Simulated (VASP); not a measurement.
# Li2SnHgTe4 (I-42m) in VASP: a series of runs

The runs below take Li2SnHgTe4 through single point, with PBE.

All numbers are computed with VASP 6.6.1; they aren't measurements. Logs are shortened: lines on timing, memory, paths and dates and some standing lists are left out, and cuts for length are marked.

## Step 1: The cell of the first run

It takes space group I-42m (No. 121, tetragonal). Conventional cell: a = 6.345 Å, b = 6.345 Å, c = 12.590 Å, α = 90.00°, β = 90.00°, γ = 90.00°. Within 3.5 Å of Li (site symmetry -4) lie 4 Te at 2.69 Å. Hg (site symmetry -42m) has 4 Te at 2.84 Å within 3.7 Å. Within 3.6 Å of Sn (site symmetry -42m) lie 4 Te at 2.75 Å. Within 3.5 Å of Te (site symmetry m) lie 2 Li at 2.69 Å and 1 Sn at 2.75 Å and 1 Hg at 2.84 Å.

## Step 2: Single point, PBE (31.68 Å³/atom)

Contents of INCAR:

```
SYSTEM = Li2SnHgTe4
  PREC = Accurate
  ENCUT = 520
  EDIFF = 1E-6
  ISMEAR = 0
  SIGMA = 0.01
  LREAL = .False.
  LASPH = .True.
  NELM = 100
  ALGO = Normal
  ISIF = 2
  LWAVE = .False.
  LCHARG = .True.
  GGA = PE
  LELF = .True.
  LVHAR = .True.
  NBANDS = 38
```

Contents of KPOINTS:

```
regular mesh
0
Gamma
  6 6 6
  0 0 0
```

Contents of POSCAR:

```
Li2SnHgTe4
1.0
   -3.1726262042      3.1726262042      6.2950627870
    3.1726262042     -3.1726262042      6.2950627870
    3.1726262042      3.1726262042     -6.2950627870
Li Hg Sn Te
2 1 1 4
Direct
    0.7500000000      0.2500000000      0.5000000000
    0.2500000000      0.7500000000      0.5000000000
    0.0000000000      0.0000000000      0.0000000000
    0.5000000000      0.5000000000      0.0000000000
    0.8760082171      0.8760082171      0.4876684368
    0.1239917829      0.6116602197      0.0000000000
    0.6116602197      0.1239917829      0.0000000000
    0.3883397803      0.3883397803      0.5123315632
```

Potentials or basis: VASP PAW PBE potentials, release 64 (Li_sv, Hg, Sn_d, Te).

Run with:

```sh
cat potpaw_PBE.64/Li_sv/POTCAR potpaw_PBE.64/Hg/POTCAR potpaw_PBE.64/Sn_d/POTCAR potpaw_PBE.64/Te/POTCAR > POTCAR
mpirun -np 1 vasp_std > vasp.out
```

OUTCAR:

```text
SYSTEM = Li2SnHgTe4
   PREC = Accurate
   ENCUT = 520
   EDIFF = 1E-6
   ISMEAR = 0
   LREAL = .False.
   LASPH = .True.
   NELM = 100
   ISIF = 2
   GGA = PE

 ion  position               nearest neighbor table
   1  0.750  0.250  0.500-   5 2.69   6 2.69   8 2.69   7 2.69
   2  0.250  0.750  0.500-   5 2.69   7 2.69   8 2.69   6 2.69
   3  0.000  0.000  0.000-   6 2.84   7 2.84   5 2.84   8 2.84
   4  0.500  0.500  0.000-   5 2.75   6 2.75   7 2.75   8 2.75
   5  0.876  0.876  0.488-   1 2.69   2 2.69   4 2.75   3 2.84
   6  0.124  0.612  0.000-   2 2.69   1 2.69   4 2.75   3 2.84
   7  0.612  0.124  0.000-   1 2.69   2 2.69   4 2.75   3 2.84
   8  0.388  0.388  0.512-   1 2.69   2 2.69   4 2.75   3 2.84

  LATTYP: Found a body centered tetragonal cell.
 ALAT       =     6.3452524084
 C/A-ratio  =     1.9841804177

  Lattice vectors:

 A1 = (  -3.1726262042,   3.1726262042,   6.2950627870)
 A2 = (   3.1726262042,  -3.1726262042,   6.2950627870)
 A3 = (   3.1726262042,   3.1726262042,  -6.2950627870)

Analysis of symmetry for initial positions (statically):
=====================================================================
 Subroutine PRICEL returns:
 Original cell was already a primitive cell.

 Routine SETGRP: Setting up the symmetry group for a
 body centered tetragonal supercell.

 Subroutine GETGRP returns: Found  8 space group operations
 (whereof  8 operations were pure point group operations)
 out of a pool of 16 trial point group operations.

The static configuration has the point symmetry D_2d.

Analysis of symmetry for dynamics (positions and initial velocities):
=====================================================================
 Subroutine PRICEL returns:
 Original cell was already a primitive cell.

 Routine SETGRP: Setting up the symmetry group for a
 body centered tetragonal supercell.

 Subroutine GETGRP returns: Found  8 space group operations
 (whereof  8 operations were pure point group operations)
 out of a pool of 16 trial point group operations.

The dynamic configuration has the point symmetry D_2d.

 Subroutine INISYM returns: Found  8 space group operations
 (whereof  8 operations are pure point group operations),
 and found     1 'primitive' translations

----------------------------------------------------------------------------------------

                                     Primitive cell

  volume of cell :     253.4533

  direct lattice vectors                    reciprocal lattice vectors
    -3.172626204  3.172626204  6.295062787     0.000000000  0.157598144  0.079427325
     3.172626204 -3.172626204  6.295062787     0.157598144  0.000000000  0.079427325
     3.172626204  3.172626204 -6.295062787     0.157598144  0.157598144  0.000000000

  length of vectors
     7.730390000  7.730390000  7.730390000     0.176481939  0.176481939  0.222877432

  position of ions in fractional coordinates (direct lattice)
     0.750000000  0.250000000  0.500000000
     0.250000000  0.750000000  0.500000000
     0.000000000  0.000000000  0.000000000
     0.500000000  0.500000000  0.000000000
     0.876008217  0.876008217  0.487668437
     0.123991783  0.611660220  0.000000000
     0.611660220  0.123991783  0.000000000
     0.388339780  0.388339780  0.512331563

  ion indices of the primitive-cell ions
   primitive index   ion index
                 1           1
                 2           2
                 3           3
                 4           4
                 5           5
                 6           6
                 7           7
                 8           8

----------------------------------------------------------------------------------------

 KPOINTS: regular mesh

Automatic generation of k-mesh.
 Grid dimensions read from file:
 generate k-points for:    6    6    6

 Generating k-lattice:

  Cartesian coordinates                     Fractional coordinates (reciprocal lattice)
     0.000000000  0.026266357  0.013237888     0.166666667 -0.000000000  0.000000000
     0.026266357  0.000000000  0.013237888    -0.000000000  0.166666667  0.000000000
     0.026266357  0.026266357  0.000000000     0.000000000  0.000000000  0.166666667

  Length of vectors
     0.029413657  0.029413657  0.037146239

  Shift w.r.t. Gamma in fractional coordinates (k-lattice)
     0.000000000  0.000000000  0.000000000

 Subroutine IBZKPT returns following result:
 ===========================================

 Found     30 irreducible k-points:

 Following reciprocal coordinates:
            Coordinates               Weight
  0.000000  0.000000  0.000000      1.000000
  0.166667  0.000000 -0.000000      8.000000
  0.333333 -0.000000  0.000000      8.000000
  0.500000  0.000000  0.000000      4.000000
  0.166667  0.166667 -0.000000      8.000000
  0.333333  0.166667  0.000000     16.000000
[... 16 lines left out ...]
 -0.333333 -0.333333  0.166667      8.000000
 -0.166667 -0.333333  0.166667      8.000000
 [... further k-points ...]
   k-points           NKPTS =     30   k-points in BZ     NKDIM =     30   number of bands    NBANDS=     38
   number of dos      NEDOS =    301   number of ions     NIONS =      8
   total plane-waves  NPLWV = 216000
   dimension x,y,z NGX =    60 NGY =   60 NGZ =   60
   dimension x,y,z NGXF=   120 NGYF=  120 NGZF=  120
   ions per type =               2   1   1   4
   NGX,Y,Z   is equivalent  to a cutoff of  12.90, 12.90, 12.90 a.u.
   NGXF,Y,Z  is equivalent  to a cutoff of  25.81, 25.81, 25.81 a.u.
 SYSTEM =  Li2SnHgTe4
   PREC   = accura    normal or accurate (medium, high low for compatibility)
   ISTART =      0    job   : 0-new  1-cont  2-samecut
   ICHARG =      2    charge: 1-file 2-atom 10-const
   ISPIN  =      1    spin polarized calculation?
   LNONCOLLINEAR =      F non collinear calculations
   LSORBIT =      F    spin-orbit coupling
   LASPH  =      T    aspherical Exc in radial PAW
   ENCUT  =  520.0 eV  38.22 Ry    6.18 a.u.  14.37 14.37 14.37*2*pi/ulx,y,z
   NELM   =    100;   NELMIN=  2; NELMDL= -5     # of ELM steps
   EDIFF  = 0.1E-05   stopping-criterion for ELM
   LREAL  =      F    real-space projection
   EDIFFG = 0.1E-04   stopping-criterion for IOM
   NSW    =      0    number of steps for IOM
   IBRION =     -1    ionic relax: 0-MD 1-quasi-New 2-CG
   NFREE  =      0    steps in history (QN), initial steepest desc. (CG)
   ISIF   =      2    stress and relaxation
   ISYM   =      2    0-nonsym 1-usesym 2-fastsym
   POTIM  = 0.5000    time-step for ionic-motion
   TEBEG  =    0.0;   TEEND  =   0.0 temperature during run
   PSTRESS=    0.0 pullay stress
   NELECT =      56.0000    total number of electrons
   NUPDOWN=      -1.0000    fix difference up-down
   EMIN   =  10.00;   EMAX   =-10.00  energy-range for DOS
   EFERMI =   0.00;   METHOD = LEGACY
   ISMEAR =     0;   SIGMA  =   0.01  broadening in eV -4-tet -1-fermi 0-gaus
   EFERMI_NEDOS =   21; number of points for ismear=-14 and -15
   IALGO  =     38    algorithm
   IMIX   =      4    mixing-type and parameters
     AMIX     =   0.40;   BMIX     =  1.00
     AMIX_MAG =   1.60;   BMIX_MAG =  1.00
  volume/ion in A,a.u.               =      31.68       213.80
  Fermi-wavevector in a.u.,A,eV,Ry     =   0.989703  1.870267 13.327070  0.979512
  Thomas-Fermi vector in A             =   2.121321
   LORBIT       =      0    0 simple, 1 ext, 2 COOP (PROOUT), +10 PAW based schemes
   GGA     = PE    functional components
   LHFCALC =     F    Hartree Fock is set to
   AEXX    =    0.0000 exact exchange contribution
   IVDW    =     0    specifies the selected vdW correction
   LEPSILON=     F    determine dielectric tensor
   LRPA    =     F    only Hartree local field effects (RPA)
 non-spin polarized calculation
 Gauss-broadening in eV      SIGMA  =   0.01
  energy-cutoff  :      520.00
  volume of cell :      253.45
 maximum number of plane-waves:      6864
 NGX is ok and might be reduce to    60

 number of electron      56.0000000 magnetization

 Free energy of the ion-electron system (eV)
  ---------------------------------------------------
  ext. energy  EPLUGINS =         0.00000000
  ---------------------------------------------------
  free energy    TOTEN  =       -24.20159831 eV

  energy without entropy =      -24.20159831  energy(sigma->0) =      -24.20159831

 E-fermi :   3.1765     XC(G=0):  -8.2952

 val. band max:        3.0158164177   @ k =   0.0000   0.0000   0.0000
 cond. band min:       3.6188253649   @ k =   0.0000   0.0000   0.0000
 fundamental gap:      0.6030089472
 Fermi energy:         3.1765011381

 k-point     1 :       0.0000    0.0000    0.0000
  band No.  band energies     occupation
      1     -42.1493      2.00000
      2     -42.1490      2.00000
      3     -18.5337      2.00000
      4     -18.5337      2.00000
      5     -18.5254      2.00000
      6     -18.4896      2.00000
[... 30 lines left out ...]
     37       7.9914      0.00000
     38       9.1556      0.00000

 k-point     2 :       0.1667    0.0000   -0.0000
  band No.  band energies     occupation
      1     -42.1492      2.00000
      2     -42.1490      2.00000
      3     -18.5337      2.00000
      4     -18.5337      2.00000
      5     -18.5254      2.00000
      6     -18.4896      2.00000
[... 30 lines left out ...]
     37       8.0459      0.00000
     38       8.8443      0.00000

 k-point     3 :       0.3333   -0.0000    0.0000
  band No.  band energies     occupation
      1     -42.1492      2.00000
      2     -42.1491      2.00000
      3     -18.5337      2.00000
      4     -18.5337      2.00000
      5     -18.5254      2.00000
      6     -18.4896      2.00000
[... 30 lines left out ...]
     37       8.6020      0.00000
[... 781 lines left out ...]
 k-point    23 :      -0.3333   -0.3333    0.1667
  band No.  band energies     occupation
      1     -42.1492      2.00000
      2     -42.1491      2.00000
      3     -18.5337      2.00000
      4     -18.5337      2.00000
      5     -18.5254      2.00000
      6     -18.4896      2.00000
[... 30 lines left out ...]
     37       8.6092      0.00000
     38       8.6938      0.00000

 k-point    24 :      -0.1667   -0.3333    0.1667
  band No.  band energies     occupation
      1     -42.1492      2.00000
      2     -42.1490      2.00000
      3     -18.5337      2.00000
      4     -18.5337      2.00000
      5     -18.5254      2.00000
      6     -18.4896      2.00000
[... 30 lines left out ...]
     37       8.2652      0.00000
     38       8.7313      0.00000

 [... further k-points ...]

------------------------ aborting loop because EDIFF is reached ----------------------------------------

  FORCE on cell =-STRESS in cart. coord.  units (eV):
  Direction    XX          YY          ZZ          XY          YZ          ZX
  --------------------------------------------------------------------------------------
  -------------------------------------------------------------------------------------
  Total        3.4250064      3.4250064      3.6848282      0.0000000      0.0000000      0.0000000
  in kB       21.6508075     21.6508075     23.2932431      0.0000000      0.0000000      0.0000000
  external PRESSURE =      22.1982861 kB  Pullay stress =       0.0000000 kB

 VOLUME and BASIS-vectors are now :
 -----------------------------------------------------------------------------
  energy-cutoff  :      520.00
  volume of cell :      253.45
      direct lattice vectors                 reciprocal lattice vectors
    -3.172626204  3.172626204  6.295062787     0.000000000  0.157598144  0.079427325
     3.172626204 -3.172626204  6.295062787     0.157598144  0.000000000  0.079427325
     3.172626204  3.172626204 -6.295062787     0.157598144  0.157598144  0.000000000

 POSITION                                       TOTAL-FORCE (eV/Angst)
 -----------------------------------------------------------------------------------
      0.00000      3.17263      3.14753         0.000000      0.000000     -0.000000
      3.17263      0.00000      3.14753         0.000000      0.000000     -0.000000
      0.00000      0.00000      0.00000         0.000000      0.000000     -0.000000
      0.00000      0.00000      6.29506         0.000000      0.000000     -0.000000
      1.54719      1.54719      7.95915         0.074412      0.074412      0.269598
      1.54719     -1.54719      4.63098         0.074412     -0.074412     -0.269598
     -1.54719      1.54719      4.63098        -0.074412      0.074412     -0.269598
      1.62544      1.62544      1.66409        -0.074412     -0.074412      0.269598
 -----------------------------------------------------------------------------------
    total drift:                               -0.000001     -0.000001     -0.000001

  FREE ENERGIE OF THE ION-ELECTRON SYSTEM (eV)
  ---------------------------------------------------
  free  energy   TOTEN  =       -24.2015983105 eV

  energy  without entropy=      -24.2015983105  energy(sigma->0) =      -24.20159831
```

It took 5.8 min on 1 thread of AMD EPYC 9R14 (Zen 4), shared host; peak memory 0.65 GiB.

What came out:

```yaml
Free_energy: -24.2016 eV
Largest_force: 0.289 eV/Å
Band_gap_on_the_k_mesh: 0.60 eV
```

Forces in eV/Å, atoms in the order of the input:
```
Li   0.000  0.000  0.000
Li   0.000  0.000  0.000
Hg   0.000  0.000  0.000
Sn   0.000  0.000  0.000
Te   0.074  0.074  0.270
Te   0.074 -0.074 -0.270
Te  -0.074  0.074 -0.270
Te  -0.074 -0.074  0.270
```

Caveat: the cutoff is under 1.25 times the usual one of these potentials, so pressure, stress and relaxed cells hold a basis-set (Pulay) error; spin-orbit coupling is left out, which moves the levels of the heavy elements.

## Step 3: Single point, PBE (32.69 Å³/atom)

This run uses another cell than the first one, of 32.69 Å³/atom.

Contents of INCAR:

```
PREC = Accurate
ENCUT = 520
EDIFF = 1E-7
ISMEAR = 0
SIGMA = 0.01
LREAL = False
LASPH = True
NELM = 100
ALGO = Normal
ISIF = 2
LWAVE = False
LCHARG = False
GGA = PE
NBANDS = 38
```

Contents of KPOINTS:

```
Automatic mesh
0
Gamma
  6 6 6
```

POSCAR, as its differences from that of step 2:

```diff
@@ -2,5 +2,5 @@
 1.0
-   -3.1726262042      3.1726262042      6.2950627870
-    3.1726262042     -3.1726262042      6.2950627870
-    3.1726262042      3.1726262042     -6.2950627870
+   -3.2060247239      3.2060247239      6.3613314757
+    3.2060247239     -3.2060247239      6.3613314757
+    3.2060247239      3.2060247239     -6.3613314757
 Li Hg Sn Te
```

Potentials or basis: VASP PAW PBE potentials, release 64 (Li_sv, Hg, Sn_d, Te).

Run with:

```sh
cat potpaw_PBE.64/Li_sv/POTCAR potpaw_PBE.64/Hg/POTCAR potpaw_PBE.64/Sn_d/POTCAR potpaw_PBE.64/Te/POTCAR > POTCAR
mpirun -np 1 vasp_std > vasp.out
```

Run time: 6 min. Hardware: 1 thread of AMD EPYC 9R14 (Zen 4), shared host; peak memory 0.66 GiB.

Results (log left out):

* Free energy: -24.2842 eV
* Largest force: 0.136 eV/Å
* Band gap on the k mesh: 0.54 eV

Forces on the atoms (eV/Å):
```
Li   0.000  0.000  0.000
Li   0.000  0.000  0.000
Hg   0.000  0.000  0.000
Sn   0.000  0.000  0.000
Te   0.034  0.034  0.127
Te   0.034 -0.034 -0.127
Te  -0.034  0.034 -0.127
Te  -0.034 -0.034  0.127
```

Levels at points of the mesh, in eV from the valence-band top:
| k point | band 24 | band 25 | band 26 | band 27 | band 28 | band 29 | band 30 | band 31 | band 32 | band 33 |
| --- | --- | --- | --- | --- | --- | --- | --- | --- | --- | --- |
| (0.00, 0.00, 0.00) | -1.45 | -1.45 | -0.15 | 0.00 | 0.00 | 0.54 | 2.34 | 2.93 | 3.68 | 3.68 |
| (0.50, 0.00, 0.00) | -1.17 | -1.05 | -0.94 | -0.75 | -0.60 | 1.78 | 2.70 | 3.26 | 3.51 | 4.32 |
| (0.50, 0.50, 0.00) | -0.90 | -0.77 | -0.53 | -0.35 | -0.35 | 0.60 | 1.93 | 3.65 | 3.77 | 4.34 |
| (0.50, 0.50, 0.50) | -1.12 | -0.99 | -0.99 | -0.74 | -0.74 | 1.14 | 1.95 | 2.50 | 2.50 | 2.61 |

Caveat: the cutoff is under 1.25 times the usual one of these potentials, so pressure, stress and relaxed cells hold a basis-set (Pulay) error; spin-orbit coupling is left out, which moves the levels of the heavy elements.

(Part 1 of 2 ends here.)
